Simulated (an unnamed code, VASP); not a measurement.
## HC8Cl in VASP and in the unnamed code

The input INCAR:

```
SYSTEM = HC8Cl
PREC = Accurate
ENCUT = 520
EDIFF = 1E-6
ISMEAR = 0
SIGMA = 0.1
LREAL = .FALSE.
LASPH = .TRUE.
NELM = 120
ALGO = Normal
ISIF = 2
LWAVE = .FALSE.
LCHARG = .FALSE.
LDIPOL = .TRUE.
IDIPOL = 3
DIPOL = 0.5 0.5 0.242
GGA = PE
IVDW = 12
NBANDS = 31
GGA_COMPAT = .FALSE.
NELMDL = -8
```

Contents of KPOINTS:

```
regular mesh
0
G
  6 6 1
  0 0 0
```

File POSCAR:

```
HC8Cl
1.0
    4.9314011751      0.0000000000      0.0000000000
   -2.4657005876      4.2707186939      0.0000000000
    0.0000000000      0.0000000000     18.0000000000
C Cl H
8 1 1
Direct
    0.1666666667      0.3333333333      0.2222222222
    0.1666666667      0.8333333333      0.2222222222
    0.6666666667      0.3333333333      0.2222222222
    0.6666666667      0.8333333333      0.2222222222
    0.3333333333      0.1666666667      0.2222222222
    0.3333333333      0.6666666667      0.2222222222
    0.8333333333      0.1666666667      0.2222222222
    0.8333333333      0.6666666667      0.2222222222
    0.0206635381      0.3333333333      0.3200000000
    0.3126697953      0.3333333333      0.3200000000
```

Input for the unnamed code:

```yaml
crystal:
  lattice:
    - [4.9314011751, 0.0, 0.0]
    - [-2.4657005876, 4.2707186939, 0.0]
    - [0.0, 0.0, 18.0]
  atoms:
    - { symbol: C, position: [0.1666666667, 0.3333333333, 0.2222222222] }
    - { symbol: C, position: [0.1666666667, 0.8333333333, 0.2222222222] }
    - { symbol: C, position: [0.6666666667, 0.3333333333, 0.2222222222] }
    - { symbol: C, position: [0.6666666667, 0.8333333333, 0.2222222222] }
    - { symbol: C, position: [0.3333333333, 0.1666666667, 0.2222222222] }
    - { symbol: C, position: [0.3333333333, 0.6666666667, 0.2222222222] }
    - { symbol: C, position: [0.8333333333, 0.1666666667, 0.2222222222] }
    - { symbol: C, position: [0.8333333333, 0.6666666667, 0.2222222222] }
    - { symbol: Cl, position: [0.0206635381, 0.3333333333, 0.32] }
    - { symbol: H, position: [0.3126697953, 0.3333333333, 0.32] }
basis:
  ecutwfc: 420
kpoints:
  mp_grid: { grid: [6, 6, 1] }
hamiltonian:
  xc: pbe
  pseudopotentials: { kind: paw, paw: { folder: soft_1 } }
  dispersion: d3bj
scf:
  occupations: { method: gaussian, width: 0.1 }
output:
  forces: true
  eigenvalues: true
efield:
  axis: 3
  dipole_correction: true
  ramp_width: 0.04
```

Alike in both runs: task single point; functional PBE; dispersion D3(BJ); k mesh 6 × 6 × 1; occupations gaussian, width 0.1 eV; no spin polarisation.

```csv
,VASP,unnamed code
version,VASP 6.6.1,unnamed code
potentials or method,"VASP PAW PBE potentials, release 64 (C, Cl, H), cutoff 520 eV","scalar-relativistic, plane waves, PAW"
valence electrons in the cell,40,40
```

```tsv
	VASP	unnamed code	unnamed code less VASP
gap on the k mesh at the Fermi level (eV)	0.24	0.23	-0.003
least direct gap on the mesh (eV)	0.24	0.23	-0.003
rms of the force components (eV/Å)	2.664	2.661	-0.0026
```

Atom by atom the forces differ by 0.015 eV/Å (rms over components).

How long it took:

- unnamed code: 23 s of wall time on 1 thread of an Arm Neoverse V1, started by `dft run input.yaml --threads 1 --pin off --max-ram 3072MiB --backend cpu --events-out ev --progress --plain --runs-dir out`.

Each time is that of a single run on a shared host, so it is rough. A run may also have computed things that aren't shown. The unnamed code was a development build.
